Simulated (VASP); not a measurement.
# Mg9O8 (a cell with a defect) in VASP: further runs, part 2 of 2

VASP 6.6.1. Earlier steps stand in the parts before.

### 3 Single point, PBE+D3(BJ)

File INCAR:

```
SYSTEM = Mg9O8
PREC = Accurate ; ENCUT = 520
EDIFF = 1E-6 ; ISMEAR = 0
SIGMA = 0.02 ; LREAL = .FALSE.
LASPH = .TRUE. ; NELM = 120
ALGO = Normal ; ISIF = 2
LWAVE = .FALSE. ; LCHARG = .FALSE.
GGA = PE ; IVDW = 12
NBANDS = 47 ; GGA_COMPAT = .FALSE.
```

File KPOINTS:

```
regular mesh
0
G
  2 2 2
  0 0 0
```

File POSCAR:

```
Mg9O8
1.0
    0.0000000000      3.8760000000      3.8760000000
    3.8760000000      0.0000000000      3.8760000000
    3.8760000000      3.8760000000      0.0000000000
Mg O
9 8
Direct
   -0.0059771672     -0.0005648865      0.0005592105
    0.0115644995     -0.0196460268      0.4950219298
    0.0068192724      0.4969949690     -0.0117116873
   -0.0836097781      0.5152305212      0.5268066305
    0.5104427245      0.0018046956     -0.0022291022
    0.5060158669     -0.0277578689      0.5146502838
    0.5081714396      0.5117374871     -0.0291598297
    0.5369449174      0.5163275284      0.5234178277
    0.3225309598      0.4328325593      0.4159367905
    0.2500865583      0.2534402735      0.2551964654
    0.2545566305      0.2095635965      0.7848829979
    0.2605158669      0.7981391899      0.1916108101
    0.2395883643      0.7559673633      0.7588316563
    0.7381062951      0.2552972136      0.2568771930
    0.7570710784      0.2218775800      0.7646518318
    0.7543609391      0.7622063983      0.2292881837
    0.7435540506      0.7564702012      0.7591729876
```

Potentials or basis: VASP PAW PBE potentials, release 64 (Mg, O).

Started as:

```sh
cat potpaw_PBE.64/Mg/POTCAR potpaw_PBE.64/O/POTCAR > POTCAR
mpirun -np 1 vasp_std > vasp.out
```

OUTCAR:

```text
SYSTEM = Mg9O8
   PREC = Accurate
   ENCUT = 520
   EDIFF = 1E-6
   ISMEAR = 0
   LREAL = .FALSE.
   LASPH = .TRUE.
   NELM = 120
   ISIF = 2
   GGA = PE
   IVDW = 12
 IVDW          = 12

 ion  position               nearest neighbor table
   1  0.994  0.999  0.001-  12 1.79  11 1.83  15 1.83  16 1.85  13 1.88  14 1.99   5 2.65   2 2.71
                             3 2.73   4 2.73   6 2.74   7 2.74   7 2.75   6 2.75   3 2.75   2 2.78
   2  0.012  0.980  0.495-  12 1.91  13 1.91  17 1.91  15 1.98  10 1.99  14 1.99   3 2.68   1 2.71
                             5 2.73   6 2.74   8 2.74   6 2.74   9 2.75   5 2.75   4 2.76   1 2.78
   3  0.007  0.497  0.988-  13 1.91  17 1.91  11 1.92  16 1.96  10 1.98  14 1.98   2 2.68   1 2.73
                             5 2.74   7 2.74   7 2.74   5 2.75   8 2.75   1 2.75   4 2.76   8 2.78
   4  0.916  0.515  0.527-  15 1.79  16 1.82   9 1.86  17 1.87   8 2.09  10 2.10  11 2.32   7 2.34
                             6 2.38  12 2.44   1 2.73   2 2.76   3 2.76   3 2.78   2 2.79   1 2.79
   5  0.510  0.002  0.998-  12 1.77  15 1.81  11 1.83  16 1.84  17 1.88  10 1.97   1 2.65   7 2.72
                             8 2.73   2 2.73   3 2.74   6 2.74   3 2.75   6 2.75   2 2.75   7 2.77
   6  0.506  0.972  0.515-  17 1.87  13 1.88  16 1.93  11 1.97  14 2.00  10 2.00   9 2.08   4 2.38
                             8 2.40   7 2.51   1 2.74   2 2.74   2 2.74   5 2.74   5 2.75   1 2.75
   7  0.508  0.512  0.971-  17 1.87  13 1.87  15 1.94  12 1.97  14 2.01  10 2.01   9 2.02   4 2.34
                             8 2.37   6 2.51   5 2.72   1 2.74   3 2.74   3 2.74   1 2.75   5 2.77
   8  0.537  0.516  0.523-  15 1.82  16 1.83   9 1.85  13 1.87  14 2.07   4 2.09  11 2.29  12 2.37
                             7 2.37   6 2.40   5 2.73   2 2.74   3 2.75   3 2.78   5 2.79   2 2.80
   9  0.323  0.433  0.416-  12 1.71  11 1.72   8 1.85   4 1.86  10 1.87  14 1.88   7 2.02   6 2.08
                             2 2.75   3 2.83   1 3.08   5 3.12   1 3.17   5 3.18   3 3.35   3 3.37
  10  0.250  0.253  0.255-   9 1.87   5 1.97   3 1.98   2 1.99   6 2.00   7 2.01   4 2.10
  11  0.255  0.210  0.785-   9 1.72   5 1.83   1 1.83   3 1.92   6 1.97   8 2.29   4 2.32
  12  0.261  0.798  0.192-   9 1.71   5 1.77   1 1.79   2 1.91   7 1.97   8 2.37   4 2.44
  13  0.240  0.756  0.759-   7 1.87   8 1.87   6 1.88   1 1.88   3 1.91   2 1.91
  14  0.738  0.255  0.257-   9 1.88   3 1.98   1 1.99   2 1.99   6 2.00   7 2.01   8 2.07
  15  0.757  0.222  0.765-   4 1.79   5 1.81   8 1.82   1 1.83   7 1.94   2 1.98
  16  0.754  0.762  0.229-   4 1.82   8 1.83   5 1.84   1 1.85   6 1.93   3 1.96
  17  0.744  0.756  0.759-   7 1.87   4 1.87   6 1.87   5 1.88   3 1.91   2 1.91

  LATTYP: Found a face centered cubic cell.
[... 187 lines left out ...]

 Free energy of the ion-electron system (eV)
  ---------------------------------------------------
  ext. energy  EPLUGINS =         0.00000000
  ---------------------------------------------------
  free energy    TOTEN  =       -64.19580275 eV

  energy without entropy =      -64.19418176  energy(sigma->0) =      -64.19499225

 E-fermi :  14.5117     XC(G=0): -12.7081

 val. band max:       14.4964572021   @ k =   0.0000   0.0000   0.0000
 cond. band min:      14.5267655444   @ k =   0.5000   0.5000   0.5000
 fundamental gap:      0.0303083423
 Fermi energy:        14.5116991795

 k-point     1 :       0.0000    0.0000    0.0000
  band No.  band energies     occupation
      1     -13.0077      2.00000
      2     -11.1892      2.00000
      3     -11.1152      2.00000
      4     -11.0566      2.00000
      5     -10.9046      2.00000
      6     -10.3778      2.00000
[... 373 lines left out ...]
     44      18.8360      0.00000
     45      19.4211      0.00000
 [bands above 45 left out]

------------------------ aborting loop because EDIFF is reached ----------------------------------------

 Edisp (eV)   -7.31617

 E8    (eV) :    -2.9103

  FORCE on cell =-STRESS in cart. coord.  units (eV):
  Direction    XX          YY          ZZ          XY          YZ          ZX
  --------------------------------------------------------------------------------------
  -------------------------------------------------------------------------------------
  Total      80.28338   101.68461   104.02199     1.10534     2.11881    -1.77317
  in kB    1104.47251  1398.89302  1431.04877    15.20639    29.14888   -24.39382
  external pressure =     1311.47 kB  Pullay stress =        0.00 kB

 VOLUME and BASIS-vectors are now :
 -----------------------------------------------------------------------------
  energy-cutoff  :      520.00
  volume of cell :      116.46
      direct lattice vectors                 reciprocal lattice vectors
     0.000000000  3.876000000  3.876000000    -0.128998968  0.128998968  0.128998968
     3.876000000  0.000000000  3.876000000     0.128998968 -0.128998968  0.128998968
     3.876000000  3.876000000  0.000000000     0.128998968  0.128998968 -0.128998968

 POSITION                                       TOTAL-FORCE (eV/Angst)
 -----------------------------------------------------------------------------------
      3.87598      3.85500      7.72664         0.277589     -0.109172     -0.095299
      5.71856      1.96353      3.84468        -0.058992      0.092039     -0.108740
      5.75696      3.85704      1.95278        -0.108170     -0.149743      0.121522
      4.03894      5.59383      5.54896         0.450855      0.385210      0.557922
      3.87436      5.84584      1.98547         0.261181      0.083821      0.077401
      5.76320      3.95610      5.72973        -0.134705      0.120951     -0.091009
[... 9 lines left out ...]
      3.84303      3.81262      5.87821        -0.027265      0.200349     -0.248176
      5.87463      5.82457      5.81409         0.318166     -0.129165     -0.188355
 -----------------------------------------------------------------------------------
    total drift:                               -0.000323      0.000216      0.000049

  FREE ENERGIE OF THE ION-ELECTRON SYSTEM (eV)
  ---------------------------------------------------
  free  energy   TOTEN  =       -71.5119698582 eV

  energy  without entropy=      -71.5103488686  energy(sigma->0) =      -71.51115936
```

OSZICAR:

```text
N       E                     dE             d eps       ncg     rms          rms(c)
DAV:   1     0.368272834170E+03    0.36827E+03   -0.35264E+04   800   0.134E+03
DAV:   2    -0.613107786294E+02   -0.42958E+03   -0.42000E+03   942   0.303E+02
DAV:   3    -0.803627528506E+02   -0.19052E+02   -0.18867E+02   937   0.626E+01
DAV:   4    -0.804946759037E+02   -0.13192E+00   -0.13169E+00   888   0.545E+00
DAV:   5    -0.804956557098E+02   -0.97981E-03   -0.97966E-03   893   0.409E-01    0.233E+01
DAV:   6    -0.648389256885E+02    0.15657E+02   -0.49633E+01   905   0.353E+01    0.610E+00
DAV:   7    -0.644600534136E+02    0.37887E+00   -0.40170E+00   896   0.828E+00    0.412E+00
DAV:   8    -0.642782643267E+02    0.18179E+00   -0.35140E-01   889   0.278E+00    0.265E+00
DAV:   9    -0.642265745380E+02    0.51690E-01   -0.25619E-01   928   0.289E+00    0.146E+00
DAV:  10    -0.641995203081E+02    0.27054E-01   -0.16472E-01   914   0.186E+00    0.371E-01
DAV:  11    -0.641984599764E+02    0.10603E-02   -0.14982E-02   858   0.588E-01    0.304E-01
DAV:  12    -0.641968316452E+02    0.16283E-02   -0.16968E-03   936   0.258E-01    0.195E-01
DAV:  13    -0.641959029494E+02    0.92870E-03   -0.25362E-03   922   0.252E-01    0.652E-02
DAV:  14    -0.641958538958E+02    0.49054E-04   -0.45955E-04   906   0.887E-02    0.617E-02
DAV:  15    -0.641958000585E+02    0.53837E-04   -0.17665E-04   912   0.929E-02    0.132E-02
DAV:  16    -0.641958050932E+02   -0.50347E-05   -0.45810E-05   889   0.352E-02    0.121E-02
DAV:  17    -0.641958029574E+02    0.21357E-05   -0.11520E-05   896   0.233E-02    0.463E-03
DAV:  18    -0.641958027463E+02    0.21113E-06   -0.33147E-06   656   0.917E-03
   1 F= -.71511970E+02 E0= -.71511159E+02  d E =-.162099E-02
```

stdout:

```text
POSCAR found type information on POSCAR MgO
 POSCAR found :  2 types and      17 ions
 scaLAPACK will be used
 -----------------------------------------------------------------------------
|                                                                             |
|                                                                             |
|     You have a (more or less) 'large supercell' and for larger cells it     |
|     might be more efficient to use real-space projection operators.         |
|     Therefore, try LREAL= Auto in the INCAR file.                           |
|     Mind: For very accurate calculation, you might also keep the            |
|     reciprocal projection scheme (i.e. LREAL=.FALSE.).                      |
|                                                                             |
 -----------------------------------------------------------------------------

 LDA part: xc-table for (Slater+PW92), standard interpolation
 POSCAR, INCAR and KPOINTS ok, starting setup
 FFT: planning ... GRIDC
 FFT: planning ... GRID_SOFT
 FFT: planning ... GRID
 WAVECAR not read
 entering main loop
```

Run time: 1.7 min. Hardware: 1 thread of Intel Xeon 8481C, shared host; peak memory 0.27 GiB.

Results:

```
Free energy                : -71.5120 eV
Pressure                   : 131.1 GPa
Largest force              : 1.220 eV/Å
Band gap on the k mesh     : zero (bands 33 and 34 overlap by 0.99 eV)
Dispersion energy per atom : -0.430 eV
```

Forces in eV/Å, atoms in the order of the input:
```
Mg   0.278 -0.109 -0.095
Mg  -0.059  0.092 -0.109
Mg  -0.108 -0.150  0.122
Mg   0.451  0.385  0.558
Mg   0.261  0.084  0.077
Mg  -0.135  0.121 -0.091
Mg  -0.104 -0.167  0.186
Mg   0.357 -0.393 -0.413
Mg  -1.214 -0.121 -0.008
O    0.271  0.059  0.078
O   -0.296 -0.006  0.063
O   -0.471  0.332 -0.337
O    0.270  0.171  0.166
O    0.247 -0.074 -0.038
O   -0.039 -0.296  0.278
O   -0.027  0.200 -0.248
O    0.318 -0.129 -0.188
```

Stress tensor (GPa, compression positive):
```
110.45   1.52  -2.44
  1.52 139.89   2.91
 -2.44   2.91 143.10
```

Caveat: the k points lie up to 0.70 Å⁻¹ apart, too coarse for converged energies and pressures of a metal.

The gap in the log of VASP goes by the Fermi energy; the results here count the filled bands.